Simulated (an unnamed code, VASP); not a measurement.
# Two plane-wave programs on SbS2

```
CELL_PARAMETERS angstrom
3.01561 0.00000 0.00000
-1.50780 2.61159 0.00000
0.00000 0.00000 16.25190
ATOMIC_POSITIONS crystal
Sb 0.33333 0.66667 0.00000
S 0.66667 0.33333 0.90758
S 0.66667 0.33333 0.09242
```

Alike in both runs: task relaxation of cell and atoms; functional PBEsol; k mesh 6 × 6 × 2; occupations gaussian, width 0.1 eV; no spin polarisation.

|  | VASP | unnamed code |
| --- | --- | --- |
| version | VASP 6.6.1 | unnamed code |
| potentials or method | VASP PAW PBE potentials, release 64 (Sb_d_GW, S), cutoff 500 eV | scalar-relativistic, plane waves, PAW |
| valence electrons in the cell | 27 | 27 |

VASP gave:

- gap on the k mesh at the Fermi level, each at its own relaxed structure (eV): none
- relaxed volume (Å³/atom): 61.77
- relaxed length of the cell vector where the two differ most in proportion (Å): 16.710

**Question.** Which values does the unnamed code return?

**Answer.** gap on the k mesh at the Fermi level, each at its own relaxed structure (eV): none; relaxed volume (Å³/atom): 60.18; relaxed length of the cell vector where the two differ most in proportion (Å): 16.543.

VASP's potentials were made for PBE, not for PBEsol. A gap of «none» marks a metal or a gap that the smearing closes.

The k mesh is coarse, so the values compare programs but aren't converged. Neither program's run includes spin-orbit coupling. Noted on VASP's run: the volume moved by over 15 %.

Run times:

|  | VASP | unnamed code |
| --- | --- | --- |
| wall time | not given | 29 s |
| run on | 1 core | 1 thread |
| processor | Intel Xeon 6975P-C (Granite Rapids) | Arm Neoverse V2 |
| launch command | `mpirun -np 1 vasp_std > vasp.out` | `dft run input.yaml --threads 1 --pin off --max-ram 2560MiB --backend cpu --events-out ev --progress --plain --runs-dir out` |

Each run was timed once on a host shared with other jobs, which can slow it. The unnamed code's time covers its whole relaxation, of 7 steps. The unnamed code was a development build. These times show the scale of the cost.
